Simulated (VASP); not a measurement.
Write the native input for VASP 6.6.1 that does the following.

```yaml
Task: single point
Functional: PBE
Potentials_or_basis: VASP PAW PBE potentials, release 64 (C, Sb)
Cutoff: 520 eV
k_mesh: 1 × 1 × 1, shifted
Occupations: gaussian, width 0.01 eV
Spin: collinear spin
Fixed_moment: 1 μB
Dipole_correction: no
Further_INCAR_settings: LREAL = Auto; ALGO = Normal; EDIFF = 1e-06; NBANDS = 88
```

The structure of SbC30 (a cell with a defect) lies in POSCAR:

```
SbC30
1.0
   -3.5716218700      3.5716218700      3.5716218700
    3.5716218700     -3.5716218700      3.5716218700
    3.5716218700      3.5716218700     -3.5716218700
C Sb
30 1
Direct
    0.0043317804      0.0041811279      0.0043317804
    0.0043317804      0.2543317804      0.7541811279
   -0.0002289869      0.5020080790      0.5071709930
   -0.0002289869      0.7571709930      0.2520080790
    0.2552950337      0.0054007385      0.7554007385
    0.2520080790      0.2497710131      0.5071709930
    0.2520080790      0.7571709930     -0.0002289869
    0.4990397094      0.0261553861      0.4990397094
    0.5071709930      0.2497710131      0.2520080790
    0.5071709930      0.5020080790     -0.0002289869
    0.4990397094      0.7490397094      0.7761553861
    0.7554007385      0.0054007385      0.2552950337
    0.7541811279      0.2543317804      0.0043317804
    0.7554007385      0.5052950337      0.7554007385
    0.7761553861      0.7490397094      0.4990397094
    0.0038746463      0.0037259575      0.7537259575
    0.0026560948      0.2526560948      0.5027655936
   -0.0181052011      0.5090276826      0.2590276826
    0.0026560948      0.7527655936      0.0026560948
    0.2509053371      0.0082960517      0.5060661989
    0.2590276826      0.2318947989      0.2590276826
    0.2590276826      0.5090276826     -0.0181052011
    0.2509053371      0.7560661989      0.7582960517
    0.5060661989      0.0082960517      0.2509053371
    0.5027655936      0.2526560948      0.0026560948
    0.5060661989      0.5009053371      0.7582960517
    0.7537259575      0.0037259575      0.0038746463
    0.7537259575      0.2538746463      0.7537259575
    0.7582960517      0.5009053371      0.5060661989
    0.7582960517      0.7560661989      0.2509053371
    0.3790341413      0.6290341413      0.3790341413
```

The input as run:

INCAR

```
SYSTEM = SbC30
ALGO     = Normal         ! electronic algorithm
EDIFF    = 1E-6           ! SCF threshold, eV
ENCUT    = 520            ! plane-wave cutoff, eV
GGA      = PE             ! functional
GGA_COMPAT= .FALSE.      
ISIF     = 2              ! what is computed and relaxed
ISMEAR   = 0              ! smearing method
ISPIN    = 2              ! spin polarisation
LASPH    = .TRUE.         ! aspherical terms in the spheres
LCHARG   = .FALSE.        ! write CHGCAR
LORBIT   = 11             ! projections on sites
LREAL    = Auto         
LWAVE    = .FALSE.        ! write WAVECAR
MAGMOM   = 0 0 0.01 0.01 0.01 0.01 0.01 0.07 0.01 0.01 0.07 0.01 0 0.01 0.07 0 0.01 0.07 0.01 0.01 0.07 0.07 0.01 0.01 0.01 0.01 0 0 0.01 0.01 0.01 ! initial moments
NBANDS   = 88             ! bands
NELM     = 200            ! most SCF steps
NUPDOWN  = 1.0            ! fixed moment
PREC     = Accurate       ! precision mode
SIGMA    = 0.01           ! smearing width, eV
```

KPOINTS

```
Automatic mesh
0
Gamma
  1 1 1
  0.25 0.25 0.25
```

Potentials or basis: VASP PAW PBE potentials, release 64 (C, Sb).

Run with:

```sh
$ cat potpaw_PBE.64/C/POTCAR potpaw_PBE.64/Sb/POTCAR > POTCAR
$ mpirun -np 1 vasp_std > vasp.out
```

Results of the run:

```
Pressure                                              : 26.5 GPa
Largest force                                         : 0.126 eV/Å
Net moment                                            : 1.00 μB per cell
Site moments                                          : C +0.00, +0.01, +0.08 (each value once); Sb +0.03 μB
Valence electrons inside the program's atomic spheres : C 2.56, 2.62, 2.59 (each value once); Sb 2.80
```

Caveat: the k points lie up to 1.24 Å⁻¹ apart, too coarse for converged energies, forces and pressures; the total moment is fixed, so each spin has its own Fermi level and the state may be an excited one.

Run time: 3.6 min on 1 thread of Intel Xeon 8259CL, on a shared host, peak memory 0.39 GiB.
